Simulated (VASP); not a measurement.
Here is a VASP 6.6.1 calculation.

Contents of POSCAR:

```
SnSe2
1.0
    3.8110000000      0.0000000000      0.0000000000
   -1.9055000000      3.3004228138      0.0000000000
    0.0000000000      0.0000000000      6.1360000000
Sn Se
1 2
Direct
    0.0000000000      0.0000000000      0.0000000000
    0.6666666667      0.3333333333      0.7510000000
    0.3333333333      0.6666666667      0.2490000000
```

Contents of INCAR.step1:

```
PREC     = Accurate       # precision mode
ENCUT    = 600            # plane-wave cutoff, eV
ISMEAR   = -1             # smearing method
SIGMA    = 0.05           # smearing width, eV
LREAL    = False          # projectors in reciprocal space
LASPH    = True           # aspherical terms in the spheres
NELM     = 80             # most SCF steps
GGA      = PE             # functional
ALGO     = Normal         # electronic algorithm
EDIFF    = 1E-4           # SCF threshold, eV
LWAVE    = True           # write WAVECAR
LCHARG   = False          # write CHGCAR
```

The input INCAR.step2:

```
PREC     = Accurate       # precision mode
ENCUT    = 600            # plane-wave cutoff, eV
EDIFF    = 1E-6           # SCF threshold, eV
ISMEAR   = -1             # smearing method
SIGMA    = 0.05           # smearing width, eV
LREAL    = False          # projectors in reciprocal space
LASPH    = True           # aspherical terms in the spheres
NELM     = 80             # most SCF steps
ALGO     = Normal         # electronic algorithm
ISIF     = 3              # what is computed and relaxed
LWAVE    = False          # write WAVECAR
LCHARG   = False          # write CHGCAR
METAGGA  = R2SCAN         # meta-GGA
LMIXTAU  = True         
IVDW     = 12             # dispersion correction
VDW_S6   = 1.0          
VDW_S8   = 0.78981345   
VDW_A1   = 0.49484001   
VDW_A2   = 5.73083694   
IBRION   = 2              # ionic algorithm
NSW      = 60             # ionic steps
EDIFFG   = -0.01          # ionic threshold
ISTART   = 1
```

Contents of KPOINTS:

```
Automatic mesh
0
Gamma
  8 8 5
```

Potentials or basis: VASP PAW PBE potentials, release 64 (Sn_d, Se).

Command:

```sh
$ cat potpaw_PBE.64/Sn_d/POTCAR potpaw_PBE.64/Se/POTCAR > POTCAR
$ cp INCAR.step1 INCAR
$ mpirun -np 1 vasp_std > vasp.out
$ cp INCAR.step2 INCAR
$ mpirun -np 1 vasp_std > vasp.out
```

Q: Estimate the relaxed cell.

A: a = 3.827 Å, b = 3.827 Å, c = 6.238 Å, α = 90.00°, β = 90.00°, γ = 120.00°.

Q: Predict the band gap on the k mesh.

A: 1.01 eV (least direct gap 1.54 eV).

Step by step:
| step | energy change (eV) | largest force (eV/Å) | pressure (GPa) | volume (Å³) |
| --- | --- | --- | --- | --- |
| 1 | 0.0000 | 0.5387 | 2.58 | 77.18 |
| 2 | -0.0046 | 0.3322 | -2.44 | 81.89 |
| 3 | -0.0272 | 0.0628 | -0.22 | 79.58 |
| 4 | -0.0272 | 0.0717 | -0.17 | 79.54 |
| 5 | -0.0286 | 0.0341 | -0.05 | 79.28 |
| 6 | -0.0288 | 0.0136 | 0.01 | 79.14 |
| 7 | -0.0288 | 0.0118 | 0.02 | 79.13 |
| 8 | -0.0288 | 0.0038 | -0.03 | 79.16 |
| 9 | -0.0288 | 0.0019 | -0.03 | 79.16 |
| 10 | -0.0288 | 0.0024 | -0.03 | 79.14 |
| 11 | -0.0289 | 0.0031 | -0.04 | 79.10 |

Caveat: the PAW data sets were made with another functional, which shifts forces and pressure a little; spin-orbit coupling is left out, which moves the levels of the heavy elements. A k mesh can miss the band edges.

Run time: the r2SCAN+D3(BJ) cell relaxation behind this (3 atoms in its input) needed 11 min of wall time on one MPI rank of Intel Xeon 6975P-C (Granite Rapids). The host was shared with other jobs.
